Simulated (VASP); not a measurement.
# HfN (Imm2) in VASP: notebook

The runs below take HfN through single point, with r2SCAN.

All numbers are computed with VASP 6.6.1; they aren't measurements. Logs are shortened: lines on timing, memory, paths and dates and some standing lists are left out, and cuts for length are marked.

### 1 The cell of the first run

It takes space group Imm2 (No. 44, orthorhombic). The conventional cell has a = 3.195 Å, b = 4.518 Å, c = 3.195 Å, α = 90.00°, β = 90.00°, γ = 90.00°. Within 2.8 Å of Hf (site symmetry mm2) lie 6 N at 2.12 to 2.40 Å. Within 2.8 Å of N (site symmetry mm2) lie 6 Hf at 2.12 to 2.40 Å.

### 2 Single point, r2SCAN

The input, POSCAR:

```
HfN
1.0
    0.0000000000      2.2590000000      2.2590000000
    2.2590000000      0.0000000000      2.2590000000
    2.2590000000      2.2590000000      0.0000000000
Hf N
1 1
Direct
    0.0000000000      0.0000000000      0.0000000000
    0.5626035220      0.5000000000      0.5000000000
```

The input, INCAR.step1:

```
ALGO     = Normal         # electronic algorithm
EDIFF    = 1E-4           # SCF threshold, eV
ENCUT    = 520            # plane-wave cutoff, eV
GGA      = PE             # functional
ISMEAR   = 0              # smearing method
LASPH    = True           # aspherical terms in the spheres
LCHARG   = False          # write CHGCAR
LREAL    = False          # projectors in reciprocal space
LWAVE    = True           # write WAVECAR
NBANDS   = 14             # bands
NELM     = 100            # most SCF steps
PREC     = Accurate       # precision mode
SIGMA    = 0.15           # smearing width, eV
```

The input, INCAR.step2:

```
ALGO     = Normal         # electronic algorithm
EDIFF    = 1E-6           # SCF threshold, eV
ENCUT    = 520            # plane-wave cutoff, eV
ISIF     = 2              # what is computed and relaxed
ISMEAR   = 0              # smearing method
ISTART   = 1            
LASPH    = True           # aspherical terms in the spheres
LCHARG   = False          # write CHGCAR
LMIXTAU  = True         
LREAL    = False          # projectors in reciprocal space
LWAVE    = False          # write WAVECAR
METAGGA  = R2SCAN         # meta-GGA
NBANDS   = 14             # bands
NELM     = 100            # most SCF steps
PREC     = Accurate       # precision mode
SIGMA    = 0.15           # smearing width, eV
```

The input, KPOINTS:

```
k-points
0
Gamma
  18 18 18
```

Potentials or basis: VASP PAW PBE potentials, release 64 (Hf_pv, N).

Command:

```console
$ cat potpaw_PBE.64/Hf_pv/POTCAR potpaw_PBE.64/N/POTCAR > POTCAR
$ cp INCAR.step1 INCAR
$ mpirun -np 1 vasp_std > vasp.out
$ cp INCAR.step2 INCAR
$ mpirun -np 1 vasp_std > vasp.out
```

OUTCAR:

```text
EDIFF = 1E-6
   ENCUT = 520
   ISIF = 2
   ISMEAR = 0
   ISTART = 1
   LASPH = True
   LREAL = False
   METAGGA = R2SCAN
   NELM = 100
   PREC = Accurate

 ion  position               nearest neighbor table
   1  0.000  0.000  0.000-   2 2.12   2 2.12   2 2.27   2 2.27   2 2.40   2 2.40
   2  0.563  0.500  0.500-   1 2.12   1 2.12   1 2.27   1 2.27   1 2.40   1 2.40

  LATTYP: Found a face centered cubic cell.
 ALAT       =     4.5180000000

  Lattice vectors:

 A1 = (   0.0000000000,   2.2590000000,   2.2590000000)
 A2 = (   2.2590000000,   0.0000000000,   2.2590000000)
 A3 = (   2.2590000000,   2.2590000000,   0.0000000000)

Analysis of symmetry for initial positions (statically):
=====================================================================
 Subroutine PRICEL returns:
 Original cell was already a primitive cell.

 Routine SETGRP: Setting up the symmetry group for a
 face centered cubic supercell.

 Subroutine GETGRP returns: Found  4 space group operations
 (whereof  4 operations were pure point group operations)
 out of a pool of 48 trial point group operations.

The static configuration has the point symmetry C_2v.

Analysis of symmetry for dynamics (positions and initial velocities):
=====================================================================
 Subroutine PRICEL returns:
 Original cell was already a primitive cell.

 Routine SETGRP: Setting up the symmetry group for a
 face centered cubic supercell.

 Subroutine GETGRP returns: Found  4 space group operations
 (whereof  4 operations were pure point group operations)
 out of a pool of 48 trial point group operations.

The dynamic configuration has the point symmetry C_2v.

 Subroutine INISYM returns: Found  4 space group operations
 (whereof  4 operations are pure point group operations),
 and found     1 'primitive' translations

----------------------------------------------------------------------------------------

                                     Primitive cell

  volume of cell :      23.0557

  direct lattice vectors                    reciprocal lattice vectors
     0.000000000  2.259000000  2.259000000    -0.221336875  0.221336875  0.221336875
     2.259000000  0.000000000  2.259000000     0.221336875 -0.221336875  0.221336875
     2.259000000  2.259000000  0.000000000     0.221336875  0.221336875 -0.221336875

  length of vectors
     3.194708437  3.194708437  3.194708437     0.383366713  0.383366713  0.383366713

  position of ions in fractional coordinates (direct lattice)
     0.000000000  0.000000000  0.000000000
     0.562603522  0.500000000  0.500000000

  ion indices of the primitive-cell ions
   primitive index   ion index
                 1           1
                 2           2

----------------------------------------------------------------------------------------

 KPOINTS: k-points

Automatic generation of k-mesh.
 Grid dimensions read from file:
 generate k-points for:   18   18   18

 Generating k-lattice:

  Cartesian coordinates                     Fractional coordinates (reciprocal lattice)
    -0.012296493  0.012296493  0.012296493     0.055555556  0.000000000  0.000000000
     0.012296493 -0.012296493  0.012296493     0.000000000  0.055555556  0.000000000
     0.012296493  0.012296493 -0.012296493     0.000000000  0.000000000  0.055555556

  Length of vectors
     0.021298151  0.021298151  0.021298151

  Shift w.r.t. Gamma in fractional coordinates (k-lattice)
     0.000000000  0.000000000  0.000000000

 Subroutine IBZKPT returns following result:
 ===========================================

 Found    865 irreducible k-points:

 Following reciprocal coordinates:
            Coordinates               Weight
  0.000000  0.000000  0.000000      1.000000
  0.055556  0.000000  0.000000      4.000000
  0.000000  0.055556  0.000000      4.000000
  0.111111  0.000000  0.000000      4.000000
  0.000000  0.111111  0.000000      4.000000
  0.166667  0.000000  0.000000      4.000000
[... 16 lines left out ...]
  0.000000  0.111111  0.055556      4.000000
  0.055556  0.000000  0.111111      8.000000
 [... further k-points ...]
   k-points           NKPTS =    865   k-points in BZ     NKDIM =    865   number of bands    NBANDS=     14
   number of dos      NEDOS =    301   number of ions     NIONS =      2
   total plane-waves  NPLWV =  13824
   dimension x,y,z NGX =    24 NGY =   24 NGZ =   24
   dimension x,y,z NGXF=    48 NGYF=   48 NGZF=   48
   ions per type =               1   1
   NGX,Y,Z   is equivalent  to a cutoff of  12.49, 12.49, 12.49 a.u.
   NGXF,Y,Z  is equivalent  to a cutoff of  24.98, 24.98, 24.98 a.u.
 SYSTEM =  unknown system
   PREC   = accura    normal or accurate (medium, high low for compatibility)
   ISTART =      1    job   : 0-new  1-cont  2-samecut
   ICHARG =      0    charge: 1-file 2-atom 10-const
   ISPIN  =      1    spin polarized calculation?
   LNONCOLLINEAR =      F non collinear calculations
   LSORBIT =      F    spin-orbit coupling
   LASPH  =      T    aspherical Exc in radial PAW
   ENCUT  =  520.0 eV  38.22 Ry    6.18 a.u.   5.94  5.94  5.94*2*pi/ulx,y,z
   NELM   =    100;   NELMIN=  2; NELMDL=  0     # of ELM steps
   EDIFF  = 0.1E-05   stopping-criterion for ELM
   LREAL  =      F    real-space projection
   EDIFFG = 0.1E-04   stopping-criterion for IOM
   NSW    =      0    number of steps for IOM
   IBRION =     -1    ionic relax: 0-MD 1-quasi-New 2-CG
   NFREE  =      0    steps in history (QN), initial steepest desc. (CG)
   ISIF   =      2    stress and relaxation
   ISYM   =      2    0-nonsym 1-usesym 2-fastsym
   POTIM  = 0.5000    time-step for ionic-motion
   TEBEG  =    0.0;   TEEND  =   0.0 temperature during run
   PSTRESS=    0.0 pullay stress
   NELECT =      15.0000    total number of electrons
   NUPDOWN=      -1.0000    fix difference up-down
   EMIN   =  10.00;   EMAX   =-10.00  energy-range for DOS
   EFERMI =   0.00;   METHOD = LEGACY
   ISMEAR =     0;   SIGMA  =   0.15  broadening in eV -4-tet -1-fermi 0-gaus
   EFERMI_NEDOS =   21; number of points for ismear=-14 and -15
   IALGO  =     38    algorithm
   IMIX   =      4    mixing-type and parameters
     AMIX     =   0.40;   BMIX     =  1.00
     AMIX_MAG =   1.60;   BMIX_MAG =  1.00
  volume/ion in A,a.u.               =      11.53        77.79
  Fermi-wavevector in a.u.,A,eV,Ry     =   1.418553  2.680677 27.378918  2.012294
  Thomas-Fermi vector in A             =   2.539667
   LORBIT       =      0    0 simple, 1 ext, 2 COOP (PROOUT), +10 PAW based schemes
   METAGGA = R2SCAN    functional components
   LHFCALC =     F    Hartree Fock is set to
   AEXX    =    0.0000 exact exchange contribution
   IVDW    =     0    specifies the selected vdW correction
   LEPSILON=     F    determine dielectric tensor
   LRPA    =     F    only Hartree local field effects (RPA)
 non-spin polarized calculation
 Gauss-broadening in eV      SIGMA  =   0.15
  energy-cutoff  :      520.00
  volume of cell :       23.06
 maximum number of plane-waves:       636
   NGX = 11   NGY = 11   NGZ = 11

 number of electron      15.0000000 magnetization

 Free energy of the ion-electron system (eV)
  ---------------------------------------------------
  ext. energy  EPLUGINS =         0.00000000
  ---------------------------------------------------
  free energy    TOTEN  =       -58.00693991 eV

  energy without entropy =      -58.00044000  energy(sigma->0) =      -58.00368995

 E-fermi :   8.4906     XC(G=0): -13.5481

 val. band max:        8.4875672485   @ k =   0.0000   0.0556   0.0556
 cond. band min:       8.4910118469   @ k =   0.2778  -0.3333  -0.3333
 fundamental gap:      0.0034445984
 Fermi energy:         8.4906305803

 k-point     1 :       0.0000    0.0000    0.0000
  band No.  band energies     occupation
      1     -23.9928      2.00000
      2     -23.9609      2.00000
      3     -23.9436      2.00000
      4     -10.1737      2.00000
      5       4.4977      2.00000
      6       4.5958      2.00000
      7       4.6476      2.00000
      8       8.1954      1.99461
      9       8.7830      0.00585
     10       8.8521      0.00065
     11      10.4799      0.00000
     12      10.8578      0.00000
     13      11.1859      0.00000
     14      18.4634      0.00000

 k-point     2 :       0.0556    0.0000    0.0000
  band No.  band energies     occupation
      1     -24.0189      2.00000
      2     -23.9635      2.00000
      3     -23.9525      2.00000
      4     -10.1034      2.00000
      5       4.1650      2.00000
      6       4.5025      2.00000
      7       4.5811      2.00000
      8       8.2881      1.94383
      9       8.7294      0.02435
     10       8.8708      0.00034
     11      10.7174      0.00000
     12      11.1654      0.00000
     13      11.4043      0.00000
     14      18.7158      0.00000

 k-point     3 :       0.0000    0.0556    0.0000
  band No.  band energies     occupation
      1     -24.0036      2.00000
      2     -23.9822      2.00000
      3     -23.9501      2.00000
      4     -10.1015      2.00000
      5       4.0762      2.00000
      6       4.4917      2.00000
      7       4.7439      2.00000
      8       8.1812      1.99647
      9       8.7034      0.04486
     10       8.8962      0.00013
     11      10.7012      0.00000
     12      11.1154      0.00000
     13      11.5148      0.00000
     14      18.7105      0.00000

 k-point     4 :       0.1111    0.0000    0.0000
  band No.  band energies     occupation
      1     -24.1055      2.00000
      2     -23.9710      2.00000
      3     -23.9651      2.00000
      4      -9.9000      2.00000
      5       3.5267      2.00000
      6       4.1284      2.00000
      7       4.2927      2.00000
      8       8.5545      0.54724
      9       8.6682      0.09412
     10       9.0070      0.00000
     11      11.3458      0.00000
     12      11.8913      0.00000
     13      12.0023      0.00000
     14      19.4248      0.00000

 k-point     5 :       0.0000    0.1111    0.0000
  band No.  band energies     occupation
      1     -24.0885      2.00000
      2     -23.9979      2.00000
      3     -23.9592      2.00000
      4      -9.8929      2.00000
      5       3.3943      2.00000
      6       4.1670      2.00000
      7       4.5671      2.00000
      8       8.1579      1.99829
      9       8.7484      0.01509
     10       9.0226      0.00000
     11      11.2919      0.00000
[... 276 lines left out ...]
 k-point    22 :       0.1111    0.0556    0.0000
  band No.  band energies     occupation
      1     -24.0856      2.00000
      2     -23.9819      2.00000
      3     -23.9637      2.00000
      4      -9.9240      2.00000
      5       3.4960      2.00000
      6       4.2285      2.00000
      7       4.4314      2.00000
      8       8.1252      1.99943
      9       9.0673      0.00000
     10       9.1352      0.00000
     11      10.9354      0.00000
     12      11.3501      0.00000
     13      12.5434      0.00000
     14      19.3491      0.00000

 k-point    23 :       0.0000    0.1111    0.0556
  band No.  band energies     occupation
      1     -24.0585      2.00000
      2     -24.0064      2.00000
      3     -23.9675      2.00000
      4      -9.9245      2.00000
      5       3.4014      2.00000
      6       4.2577      2.00000
      7       4.6320      2.00000
      8       8.1903      1.99537
      9       8.7714      0.00812
     10       8.9945      0.00000
     11      10.9951      0.00000
     12      11.6171      0.00000
     13      12.4415      0.00000
     14      19.3416      0.00000

 k-point    24 :       0.0556    0.0000    0.1111
  band No.  band energies     occupation
      1     -24.0703      2.00000
      2     -23.9998      2.00000
      3     -23.9641      2.00000
      4      -9.9188      2.00000
      5       3.4166      2.00000
      6       4.2840      2.00000
      7       4.5861      2.00000
      8       7.9887      2.00000
      9       8.8700      0.00035
     10       9.2410      0.00000
     11      10.9351      0.00000
     12      11.3554      0.00000
     13      12.6317      0.00000
     14      19.3364      0.00000

 [... further k-points ...]

------------------------ aborting loop because EDIFF is reached ----------------------------------------

  FORCE on cell =-STRESS in cart. coord.  units (eV):
  Direction    XX          YY          ZZ          XY          YZ          ZX
  --------------------------------------------------------------------------------------
  -------------------------------------------------------------------------------------
  Total       -0.1155243      0.9531832      0.9531832      0.0000000     -0.1451815      0.0000000
  in kB       -8.0279624     66.2381610     66.2381610      0.0000000    -10.0888871      0.0000000
  external PRESSURE =      41.4827865 kB  Pullay stress =       0.0000000 kB

 VOLUME and BASIS-vectors are now :
 -----------------------------------------------------------------------------
  energy-cutoff  :      520.00
  volume of cell :       23.06
      direct lattice vectors                 reciprocal lattice vectors
     0.000000000  2.259000000  2.259000000    -0.221336875  0.221336875  0.221336875
     2.259000000  0.000000000  2.259000000     0.221336875 -0.221336875  0.221336875
     2.259000000  2.259000000  0.000000000     0.221336875  0.221336875 -0.221336875

 POSITION                                       TOTAL-FORCE (eV/Angst)
 -----------------------------------------------------------------------------------
      0.00000      0.00000      0.00000         0.000000      1.633898      1.633898
      2.25900      2.40042      2.40042        -0.000000     -1.633898     -1.633898
 -----------------------------------------------------------------------------------
    total drift:                                0.000001      0.000372      0.000372

  FREE ENERGIE OF THE ION-ELECTRON SYSTEM (eV)
  ---------------------------------------------------
  free  energy   TOTEN  =       -58.0069399097 eV

  energy  without entropy=      -58.0004399996  energy(sigma->0) =      -58.00368995
```

Wall time 4.5 min (1 thread of Intel Xeon 6975P-C (Granite Rapids), shared host); peak memory 0.39 GiB.

What came out:

```yaml
Free_energy: -58.0069 eV
Pressure: 4.1 GPa
Largest_force: 2.311 eV/Å
Band_gap_on_the_k_mesh: zero (an odd number of electrons rules out a gap without spin polarisation)
```

Forces on the atoms (eV/Å):
```
Hf   0.000  1.634  1.634
N    0.000 -1.634 -1.634
```

Stress tensor (GPa, compression positive):
```
-0.80  0.00  0.00
 0.00  6.62 -1.01
 0.00 -1.01  6.62
```

Levels at points of the mesh, in eV from the Fermi level:
```csv
k point,band 6,band 7,band 8,band 9,band 10,band 11
"(0.00, 0.00, 0.00)",-3.89,-3.84,-0.30,0.29,0.36,1.99
"(0.50, 0.00, 0.00)",-6.70,-6.60,3.12,3.76,4.01,4.86
"(0.00, 0.50, 0.00)",-6.55,-6.40,3.22,3.30,3.86,4.62
"(0.50, 0.50, 0.00)",-5.05,-4.17,-2.84,4.33,5.50,5.61
"(0.00, 0.50, 0.50)",-5.44,-4.28,-2.31,4.41,5.57,5.60
```

Caveat: the cell differs from its parent crystal (all N atoms moved -0.200 Å, as atom 2 towards its neighbour atom 2 (N) at 3.195 Å); the stress differs along the axes, from -1 to 7 GPa; the PAW data sets were made with another functional, which shifts forces and pressure a little; spin-orbit coupling is left out, which moves the levels of the heavy elements; an odd number of electrons without spin polarisation forces a metal; a magnetic or distorted state may lie lower.

### 3 Single point, r2SCAN

Changes to POSCAR since step 2:

```diff
@@ -9,2 +9,2 @@
     0.0000000000      0.0000000000      0.0000000000
-    0.5626035220      0.5000000000      0.5000000000
+    0.4530473585      0.5000000000      0.5000000000
```

The input, INCAR.step1:

```
PREC = Accurate
ENCUT = 520
ISMEAR = 0
SIGMA = 0.15
LREAL = F
LASPH = T
NELM = 80
NBANDS = 14
GGA = PE
ALGO = Normal
EDIFF = 1E-4
LWAVE = T
LCHARG = F
```

The input, INCAR.step2:

```
PREC = Accurate
ENCUT = 520
EDIFF = 1E-6
ISMEAR = 0
SIGMA = 0.15
LREAL = F
LASPH = T
NELM = 80
ALGO = Normal
ISIF = 2
LWAVE = F
LCHARG = F
METAGGA = R2SCAN
LMIXTAU = T
NBANDS = 14
ISTART = 1
```

The input, KPOINTS:

```
regular mesh
0
Gamma
  18 18 18
```

Potentials or basis: VASP PAW PBE potentials, release 64 (Hf_pv, N).

Command:

```console
$ cat potpaw_PBE.64/Hf_pv/POTCAR potpaw_PBE.64/N/POTCAR > POTCAR
$ cp INCAR.step1 INCAR
$ mpirun -np 1 vasp_std > vasp.out
$ cp INCAR.step2 INCAR
$ mpirun -np 1 vasp_std > vasp.out
```

Run time: 4.4 min. Hardware: 1 thread of Intel Xeon 6975P-C (Granite Rapids), shared host; peak memory 0.39 GiB.

Results (log left out):

```
Free energy            : -58.1078 eV
Pressure               : 1.8 GPa
Largest force          : 1.732 eV/Å
Band gap on the k mesh : zero (an odd number of electrons rules out a gap without spin polarisation)
```

Forces in eV/Å, atoms in the order of the input:
```
Hf   0.000 -1.225 -1.225
N    0.000  1.225  1.225
```

Stress tensor (GPa, compression positive):
```
-1.02  0.00  0.00
 0.00  3.23 -0.55
 0.00 -0.55  3.23
```

Levels at points of the mesh, in eV from the Fermi level:
```csv
k point,band 5,band 6,band 7,band 8,band 9,band 10,band 11,band 12
"(0.00, 0.00, 0.00)",-3.77,-3.71,-3.67,-0.31,0.06,0.09,2.02,2.21
"(0.50, 0.00, 0.00)",-9.28,-6.68,-6.62,3.24,3.77,3.88,4.78,8.96
"(0.00, 0.50, 0.00)",-9.31,-6.59,-6.51,3.32,3.50,3.81,4.62,8.74
"(0.50, 0.50, 0.00)",-5.89,-4.81,-4.15,-3.14,4.25,5.58,5.59,5.65
"(0.00, 0.50, 0.50)",-5.93,-5.11,-4.21,-2.76,4.29,5.58,5.60,5.67
```

Caveat: the cell differs from its parent crystal (all N atoms moved +0.150 Å, as atom 2 towards its neighbour atom 2 (N) at 3.195 Å); the PAW data sets were made with another functional, which shifts forces and pressure a little; spin-orbit coupling is left out, which moves the levels of the heavy elements; an odd number of electrons without spin polarisation forces a metal; a magnetic or distorted state may lie lower.

[end of part 1 of 2]
